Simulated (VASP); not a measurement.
A run of VASP 6.6.1:

Contents of INCAR:

```
ALGO = Normal ; EDIFF = 1E-7
EDIFFG = -0.002 ; ENCUT = 520
GGA = CA ; GGA_COMPAT = False
IBRION = 2 ; ISIF = 2
ISMEAR = 0 ; LASPH = True
LCHARG = False ; LREAL = False
LWAVE = False ; NELM = 120
NELMIN = 4 ; NSW = 60
PREC = Accurate ; SIGMA = 0.02
```

Contents of KPOINTS:

```
k-points
0
Gamma
  10 10 10
```

POSCAR

```
SiC
1.0
    0.0097434222      2.1764353748      2.1593453424
    2.1764353748      0.0097434222      2.1593453424
    2.1861787969      2.1861787969      0.0000000000
Si C
1 1
Direct
    0.0004901212      0.0004901212     -0.0004901212
    0.2495098788      0.2495098788      0.2504901212
```

Potentials or basis: VASP PAW LDA potentials, release 64 (Si, C).

Launch:

```sh
$ cat potpaw_LDA.64/Si/POTCAR potpaw_LDA.64/C/POTCAR > POTCAR
$ mpirun -np 1 vasp_std > vasp.out
```

Hardware: 1 thread of Oxide Virtual Turin-like Processor, with other jobs on the host.

Task: How long does it take, and how much memory?

Result: It took 30 s on 1 thread of Oxide Virtual Turin-like Processor, on a shared host, peak memory 0.11 GiB. Counts: scf iterations 21, k points 171, ion steps 3.
